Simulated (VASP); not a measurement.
BW, 4 atoms in the cell. The cell holds a sheet with vacuum, 4 atoms: a = 4.380 Å, b = 4.380 Å, c = 18.000 Å, α = 90.00°, β = 90.00°, γ = 120.00°. 

| Property | Result |
| --- | --- |
| Program | VASP 6.6.1 |
| Task | single point |
| Functional | PBE |
| Dispersion | D3(BJ) |
| Potentials or basis | VASP PAW PBE potentials, release 64 (B, W_sv) |
| Cutoff | 420 eV |
| k mesh | 6 × 6 × 1 |
| Occupations | gaussian, width 0.1 eV |
| Spin | no spin polarisation |
| Dipole correction | yes |
| Further INCAR settings | ALGO = Normal; EDIFF = 1e-06; NBANDS = 25; NELMDL = -8 |

Potentials or basis: VASP PAW PBE potentials, release 64 (B, W_sv).

Command:

```sh
$ cat potpaw_PBE.64/B/POTCAR potpaw_PBE.64/W_sv/POTCAR > POTCAR
$ mpirun -np 1 vasp_std > vasp.out
```

Hardware: 1 thread of Intel Xeon 8481C (shared host).

Question: How long does it take, and how much memory?

Answer: Run time: 77 s on 1 thread of Intel Xeon 8481C, on a shared host, peak memory 0.32 GiB. Counts: scf iterations 24, k points 7.
